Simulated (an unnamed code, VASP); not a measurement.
Na3B in VASP and in the unnamed code

Contents of INCAR:

```
SYSTEM = Na3B
PREC = Accurate ; ENCUT = 520
EDIFF = 1E-6 ; ISMEAR = 0
SIGMA = 0.1 ; LREAL = .False.
LASPH = .True. ; NELM = 80
ALGO = Normal ; ISIF = 2
LWAVE = .False. ; LCHARG = .True.
GGA = PE ; LELF = .True.
LVHAR = .True. ; NBANDS = 34
```

File KPOINTS:

```
regular mesh
0
Gamma
  6 6 2
  0 0 0
```

POSCAR

```
Na3B
1.0
    4.7764652961      0.0000000000      0.0000000000
   -2.3882326480      4.1365402867      0.0000000000
    0.0000000000      0.0000000000     10.9804625484
Na B
6 2
Direct
    0.3333333333      0.6666666667      0.4381392813
    0.3333333333      0.6666666667      0.0618607187
    0.6666666667      0.3333333333      0.9381392813
    0.6666666667      0.3333333333      0.5618607187
    0.0000000000      0.0000000000      0.2500000000
    0.0000000000      0.0000000000      0.7500000000
    0.0000000000      0.0000000000      0.0000000000
    0.0000000000      0.0000000000      0.5000000000
```

Input for the unnamed code:

```yaml
crystal:
  lattice:
    - [4.7764652961, 0.0, 0.0]
    - [-2.388232648, 4.1365402867, 0.0]
    - [0.0, 0.0, 10.9804625484]
  atoms:
    - { symbol: Na, position: [0.3333333333, 0.6666666667, 0.4381392813] }
    - { symbol: Na, position: [0.3333333333, 0.6666666667, 0.0618607187] }
    - { symbol: Na, position: [0.6666666667, 0.3333333333, 0.9381392813] }
    - { symbol: Na, position: [0.6666666667, 0.3333333333, 0.5618607187] }
    - { symbol: Na, position: [0.0, 0.0, 0.25] }
    - { symbol: Na, position: [0.0, 0.0, 0.75] }
    - { symbol: B, position: [0.0, 0.0, 0.0] }
    - { symbol: B, position: [0.0, 0.0, 0.5] }
basis:
  ecutwfc: 420
kpoints:
  mp_grid: { grid: [6, 6, 2] }
hamiltonian:
  xc: pbe
scf:
  occupations: { method: gaussian, width: 0.1 }
  lower_state_search: "off"
output:
  forces: true
  stress: true
  eigenvalues: true
```

Change from the starting cell: the structure that the rattled cell fell into.

Alike in both runs: task single point; functional PBE; k mesh 6 × 6 × 2; occupations gaussian, width 0.1 eV; no spin polarisation.

|  | VASP | unnamed code |
| --- | --- | --- |
| version | VASP 6.6.1 | unnamed code |
| potentials or method | VASP PAW PBE potentials, release 64 (Na_pv, B) | scalar-relativistic, plane waves, PAW |
| plane-wave cutoff (eV) | 520 | 420 |
| valence electrons in the cell | 48 | 60 |

|  | VASP | unnamed code | unnamed code less VASP |
| --- | --- | --- | --- |
| gap on the k mesh at the Fermi level (eV) | none | none | - |
| pressure (GPa) | 0.0 | 0.0 | +0.01 |

A gap of «none» marks a metal or a gap that the smearing closes. VASP's potentials hold 48 valence electrons a cell and the unnamed code's 60, so a difference there can come from the potentials and not from the codes.

Run times:

|  | VASP | unnamed code |
| --- | --- | --- |
| wall time | not given | 2.3 s |
| run on | 1 core | 1 thread |
| processor | Intel Xeon 6975P-C (Granite Rapids) | AMD EPYC 9R14 (Zen 4) |
| launch command | `mpirun -np 1 vasp_std > vasp.out` | `dft run input.yaml --threads 1 --pin off --max-ram 2560MiB --backend cpu --events-out ev --progress --plain --runs-dir out` |

Each run was timed once on a shared host, so it is rough. A time includes anything else that the run computed. The unnamed code was a development build.
